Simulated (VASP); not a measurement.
Input of a VASP 6.6.1 run:

INCAR

```
SYSTEM = Ru
PREC = Accurate
ENCUT = 520
EDIFF = 1E-6
ISMEAR = -1
SIGMA = 0.1
LREAL = .False.
LASPH = .True.
NELM = 80
ALGO = Normal
ISIF = 2
LWAVE = .False.
LCHARG = .False.
GGA = RP
NBANDS = 21
```

KPOINTS

```
regular mesh
0
Gamma
  14 14 8
  0 0 0
```

The input POSCAR:

```
Ru
1.0
    2.7354531544      0.0000000000      0.0000000000
   -1.3677265772      2.3689719226      0.0000000000
    0.0000000000      0.0000000000      4.3138791007
Ru
2
Direct
    0.3333333333      0.6666666667      0.2500000000
    0.6666666667      0.3333333333      0.7500000000
```

Potentials or basis: VASP PAW PBE potentials, release 64 (Ru_pv).

Launch:

```sh
$ cat potpaw_PBE.64/Ru_pv/POTCAR > POTCAR
$ mpirun -np 1 vasp_std > vasp.out
```

Problem. Estimate the band gap on the k mesh.

Solution. Zero (bands 14 and 15 overlap by 2.99 eV).

Problem. Predict the pressure.

Solution. -0.1 GPa.

Caveat: the PAW data sets were made with another functional, which shifts forces and pressure a little.

Run time: the RPBE single point behind this (2 atoms in its input) took 79 s of wall time on one MPI rank of Intel Xeon Platinum 8259CL (Skylake/Cascade Lake). The host was shared, so the time is rough.
